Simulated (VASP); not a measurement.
Input of a VASP 6.6.1 run:

Contents of INCAR:

```
SYSTEM = Ti
PREC = Accurate
ENCUT = 500
EDIFF = 1E-6
ISMEAR = 1
SIGMA = 0.025
LREAL = .False.
LASPH = .True.
NELM = 120
ALGO = Normal
ISIF = 2
LWAVE = .False.
LCHARG = .False.
GGA = PS
NBANDS = 25
GGA_COMPAT = .False.
```

Contents of KPOINTS:

```
Automatic mesh
0
Gamma
  7 7 10
  0 0 0
```

Contents of POSCAR:

```
Ti
1.0
    4.6000000000      0.0000000000      0.0000000000
   -2.3000000000      3.9837168600      0.0000000000
    0.0000000000      0.0000000000      2.8200000000
Ti
3
Direct
    0.0000000000      0.0000000000      0.0000000000
    0.3333333333      0.6666666667      0.5000000000
    0.6666666667      0.3333333333      0.5000000000
```

Potentials or basis: VASP PAW PBE potentials, release 64 (Ti_sv).

Command:

```sh
$ cat potpaw_PBE.64/Ti_sv/POTCAR > POTCAR
$ mpirun -np 1 vasp_std > vasp.out
```

Problem. What does it give for the pressure?

Solution. -5.2 GPa.

Problem. What does it give for the band gap on the k mesh?

Solution. Zero (bands 18 and 19 overlap by 0.23 eV).

Stress tensor (GPa, compression positive):
```
-5.67  0.00  0.00
 0.00 -5.67  0.00
 0.00  0.00 -4.17
```

Caveat: the cell stands under tension; the PAW data sets were made with another functional, which shifts forces and pressure a little.

The PBEsol single point behind this (3 atoms in its input) needed 52 s (wall time) on one MPI rank of Intel Xeon (Emerald Rapids). The host was shared with other jobs.
